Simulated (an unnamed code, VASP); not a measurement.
## CaO: VASP beside the unnamed code

```xyz
2
Lattice="0.0000 2.4154 2.4154 2.4154 0.0000 2.4154 2.4154 2.4154 0.0000" Properties=species:S:1:pos:R:3 pbc="T T T"
Ca    0.0000    0.0000    0.0000
O     2.4154    2.4154    2.4154
```

Alike in both runs: functional PBE; k mesh 8 × 8 × 8; occupations gaussian, width 0.02 eV; no spin polarisation.

The unnamed code relaxed the structure, and its values are those at the end. VASP's run is a single point on that final structure, the one shown.

```csv
,VASP,unnamed code
version,VASP 6.6.1,unnamed code
potentials or method,"VASP PAW PBE potentials, release 64 (Ca_sv, O)","scalar-relativistic, plane waves, PAW"
plane-wave cutoff (eV),600,420
valence electrons in the cell,16,16
```

The unnamed code gave:

```
gap on the k mesh at the Fermi level (eV) : 3.66
least direct gap on the mesh (eV)         : 4.03
pressure (GPa)                            : 0.0
```

Question: Estimate VASP's values.

Answer: gap on the k mesh at the Fermi level (eV): 3.64; least direct gap on the mesh (eV): 4.02; pressure (GPa): 0.4.

Run times:

- unnamed code: 2.5 s of wall time on 2 threads of an AMD EPYC 7R13 (Zen 3), started by `dft run input.yaml --threads 2 --pin off --max-ram 32768MiB --backend cpu --events-out ev --progress --plain --runs-dir out`.

Each run was timed once on a shared host, so it is rough. The unnamed code's time covers its whole relaxation, of 7 steps. The unnamed code was a development build. These times show the scale of the cost.
